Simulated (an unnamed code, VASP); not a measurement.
Two plane-wave programs on HfO2

```
Hf O
1.0
     3.60430    0.00000    0.00000
     0.00000    3.60430    0.00000
     0.15792    0.00000    5.26397
Hf O
2 4
Direct
  0.51296 0.50000 0.50041
  0.98704 0.00000 0.99959
  0.00146 0.50000 0.69312
  0.49854 0.00000 0.80688
  0.50301 0.00000 0.30764
  0.99699 0.50000 0.19236
```

Alike in both runs: task single point; functional PBE; k mesh 6 × 6 × 4; occupations gaussian, width 0.02 eV; no spin polarisation.

```csv
,VASP,unnamed code
version,VASP 6.6.1,unnamed code
potentials or method,"VASP PAW PBE potentials, release 64 (Hf_pv, O)","scalar-relativistic, plane waves, PAW"
plane-wave cutoff (eV),520,420
valence electrons in the cell,44,76
```

The unnamed code gave:

```
gap on the k mesh at the Fermi level (eV)                     : 4.71
least direct gap on the mesh (eV)                             : 4.77
pressure (GPa)                                                : 0.4
traceless stress, the component that is largest in VASP (GPa) : -0.30
rms of the force components (eV/Å)                            : 0.000
```

Problem. Estimate VASP's values.

Solution. gap on the k mesh at the Fermi level (eV): 4.68; least direct gap on the mesh (eV): 4.74; pressure (GPa): -2.7; traceless stress, the component that is largest in VASP (GPa): -0.36; rms of the force components (eV/Å): 0.025.

Atom by atom the forces differ by 0.024 eV/Å (rms over components). VASP's potentials hold 44 valence electrons a cell and the unnamed code's 76, so a difference there can come from the potentials and not from the codes.

Neither program's run includes spin-orbit coupling.

Time and hardware:

|  | VASP | unnamed code |
| --- | --- | --- |
| wall time | not given | 48 s |
| run on | 1 core | 1 thread |
| processor | Intel Xeon 8259CL | Arm Neoverse V2 |
| launch command | `mpirun -np 1 vasp_std > vasp.out` | `dft run input.yaml --threads 1 --pin off --max-ram 2560MiB --backend cpu --events-out ev --progress --plain --runs-dir out` |

Each run was timed once on a shared host, so it is rough. A run may also have computed things that aren't shown. The unnamed code was a development build.
